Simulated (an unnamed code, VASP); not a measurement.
**PtSe2: VASP beside the unnamed code**

```
CELL_PARAMETERS angstrom
3.66576 0.00000 0.00000
-1.83288 3.17464 0.00000
0.00000 0.00000 30.06206
ATOMIC_POSITIONS crystal
Pt 0.00000 0.00000 0.29938
Se 0.33333 0.66667 0.34389
Se 0.66667 0.33333 0.25487
```

Change from the starting cell: hydrostatic strain -1.0%.

Alike in both runs: task single point; functional PBE; k mesh 12 × 12 × 1; occupations fermi-dirac, width 0.02 eV; no spin polarisation.

```csv
,VASP,unnamed code
version,VASP 6.6.1,unnamed code
potentials or method,"VASP PAW PBE potentials, release 64 (Pt, Se)","plane waves, PAW"
plane-wave cutoff (eV),520,420
valence electrons in the cell,22,50
```

```tsv
	VASP	unnamed code	unnamed code less VASP
gap on the k mesh at the Fermi level (eV)	1.34	1.35	+0.010
rms of the force components (eV/Å)	0.093	0.093	+0.0002
```

Atom by atom the forces differ by 0.000 eV/Å (rms over components). VASP's potentials hold 22 valence electrons a cell and the unnamed code's 50, so a difference there can come from the potentials and not from the codes.

Neither program's run includes spin-orbit coupling.

Time and hardware:

- unnamed code: 5 s of wall time on 2 threads of an AMD EPYC 7R13 (Zen 3), started by `dft run input.yaml --threads 2 --pin off --max-ram 20275MiB --backend cpu --events-out ev --progress --plain --runs-dir out`.

Each time is that of a single run on a host shared with other jobs, which can slow it. A time includes anything else that the run computed. The unnamed code was a development build. These times show the scale of the cost.
